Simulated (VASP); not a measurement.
Wanted: the native input for a VASP 6.6.1 run.

* Task: relaxation of cell and atoms
* Functional: PBE
* Potentials or basis: VASP PAW PBE potentials, release 64 (Ca_sv, Ru_pv, O)
* Cutoff: 600 eV
* k mesh: 4 × 2 × 2
* Occupations: gaussian, width 0.1 eV
* Spin: no spin polarisation
* Dipole correction: no
* Further INCAR settings: ALGO = Normal; EDIFF = 1e-07; IBRION = 2; EDIFFG = -0.025; NSW = 80; ISIF = 3

The structure of Ca2RuO3 lies in POSCAR:

```
Ca2RuO3
1.0
    3.4297406929     -0.0443332367      0.0424642455
   -0.0767874186      5.8288306117     -0.0273050627
    0.0940534243     -0.0349167450      7.5690303739
Ca Ru O
4 2 6
Direct
    0.9939198414      0.3408753616      0.3016289843
    0.5138617803      0.8261413998      0.3092604078
    0.4738958390      0.1686500549      0.6921729743
    1.0244706370      0.6634534617      0.6877518620
    1.0022289163      0.0103415451     -0.0002002289
    0.4886623524      0.5004785767     -0.0053092153
    1.0128993767      0.3431602834      0.8700760580
    0.4855482230      0.8337980700      0.8748495653
    0.4998034301      0.1683670404      0.1293663710
    1.0079110676      0.6572879465      0.1276629763
    0.5049690132      0.4973807520      0.5052608910
    0.9918295230     -0.0099344921      0.5074793544
```

One way to write it, as run:

INCAR

```
SYSTEM = Ca2RuO3
  PREC = Accurate
  ENCUT = 600
  EDIFF = 1E-7
  ISMEAR = 0
  SIGMA = 0.1
  LREAL = .FALSE.
  LASPH = .TRUE.
  NELM = 100
  ALGO = Normal
  ISIF = 3
  LWAVE = .FALSE.
  LCHARG = .FALSE.
  GGA = PE
  IBRION = 2
  NSW = 80
  EDIFFG = -0.025
```

KPOINTS

```
regular mesh
0
G
  4 2 2
  0 0 0
```

Potentials or basis: VASP PAW PBE potentials, release 64 (Ca_sv, Ru_pv, O).

Launch:

```sh
$ cat potpaw_PBE.64/Ca_sv/POTCAR potpaw_PBE.64/Ru_pv/POTCAR potpaw_PBE.64/O/POTCAR > POTCAR
$ mpirun -np 1 vasp_std > vasp.out
```

Results of the run:

The relaxed volume is 12.34 Å³/atom. The relaxed cell is a = 3.379 Å, b = 5.853 Å, c = 7.487 Å, α = 89.99°, β = 89.99°, γ = 90.02° and the space group after relaxing (to 0.1 Å) is P-3m1 (No. 164). The energy gained by relaxing is 34.2 meV/atom. The ionic steps are 12. The pressure after relaxing is 0.0 GPa, the largest force after relaxing is 0.020 eV/Å and the band gap on the k mesh is 1.51 eV.

Caveat: the k points lie up to 0.54 Å⁻¹ apart in the final cell.

It took 12 min on 1 thread of Intel(R) Xeon(R) 6975P-C (Granite Rapids), on a shared host, peak memory 0.35 GiB.
